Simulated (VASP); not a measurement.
CoSbH4:

```
Co Sb H
1.0
     2.63038   -2.68304    0.00000
     2.63038    2.68304    0.00000
     0.00000    0.00000    6.03379
Co Sb H
1 1 4
Direct
  0.50000 0.50000 0.50000
  0.00000 0.00000 0.50000
  0.58311 0.58311 0.75593
  0.41689 0.41689 0.75593
  0.41689 0.41689 0.24407
  0.58311 0.58311 0.24407
```

| Property | Result |
| --- | --- |
| Program | VASP 6.6.1 |
| Task | relaxation of cell and atoms |
| Functional | PBE |
| Potentials or basis | VASP PAW PBE potentials, release 64 (Co, Sb, H) |
| Cutoff | 600 eV |
| k mesh | 8 × 8 × 6 |
| Occupations | gaussian, width 0.1 eV |
| Spin | no spin polarisation |

At the start: pressure -0.3 GPa; volume 14.19 Å³/atom.

Problem. How do energy, volume and symmetry change on relaxing?

Solution. Over 36 steps the energy falls by 9.3 meV/atom and the volume is 12.16 Å³/atom (-14.3 %); space group Cmmm (No. 65, to 0.1 Å) before and after.

Step by step:
```tsv
step	energy change (eV)	largest force (eV/Å)	pressure (GPa)	volume (Å³)
1	0.0000	0.0766	-0.26	85.17
2	-0.0009	0.0618	0.01	84.88
3	-0.0009	0.0626	0.00	84.88
4	-0.0016	0.0474	-0.06	84.75
5	-0.0026	0.0064	-0.11	84.36
6	-0.0033	0.0045	-0.07	84.22
7	-0.0053	0.0044	-0.09	83.81
8	-0.0092	0.0160	-0.17	82.98
9	-0.0173	0.0384	-0.22	81.33
10	-0.0326	0.0786	-0.33	77.99
11	-0.0293	0.1615	0.29	71.26
12	-0.0383	0.1521	0.02	75.05
13	-0.0365	0.1771	0.16	72.83
14	-0.0380	0.1722	0.14	73.51
15	-0.0386	0.1661	0.12	73.38
16	-0.0399	0.1476	0.08	73.00
17	-0.0410	0.1097	0.02	72.24
18	-0.0421	0.1036	0.01	72.27
19	-0.0453	0.0856	-0.01	72.36
20	-0.0501	0.0537	0.01	72.55
21	-0.0539	0.0525	0.10	72.90
22	-0.0544	0.0320	0.06	72.96
23	-0.0552	0.0402	-0.15	73.12
24	-0.0556	0.0028	-0.12	73.08
25	-0.0557	0.0200	-0.02	73.05
26	-0.0557	0.0152	-0.02	73.06
27	-0.0557	0.0144	-0.18	73.06
28	-0.0557	0.0226	0.07	72.92
29	-0.0557	0.0213	0.10	72.94
30	-0.0557	0.0198	0.08	72.97
31	-0.0557	0.0168	0.03	73.01
32	-0.0557	0.0177	-0.03	73.00
33	-0.0557	0.0190	0.01	72.98
34	-0.0557	0.0193	0.02	72.97
35	-0.0557	0.0196	0.03	72.97
36	-0.0558	0.0073	0.01	72.96
```

Final structure:
```
Co Sb H
1.0
     2.61895   -2.68073    0.00000
     2.61895    2.68073    0.00000
     0.00000    0.00000    5.19586
Co Sb H
1 1 4
Cartesian
  2.6189 0.0000 2.5979
  0.0000 0.0000 2.5979
  3.0592 0.0000 4.1289
  2.1787 0.0000 4.1289
  2.1787 0.0000 1.0670
  3.0592 0.0000 1.0670
```

Caveat: the run has no spin polarisation.

Time and hardware: the PBE cell relaxation behind this (6 atoms in its input) took 19 min of wall time on one MPI rank of Intel Xeon Platinum 8559C (Emerald Rapids). Launch command: `mpirun -np 1 vasp_std > vasp.out`. The host was shared, so the time is rough.
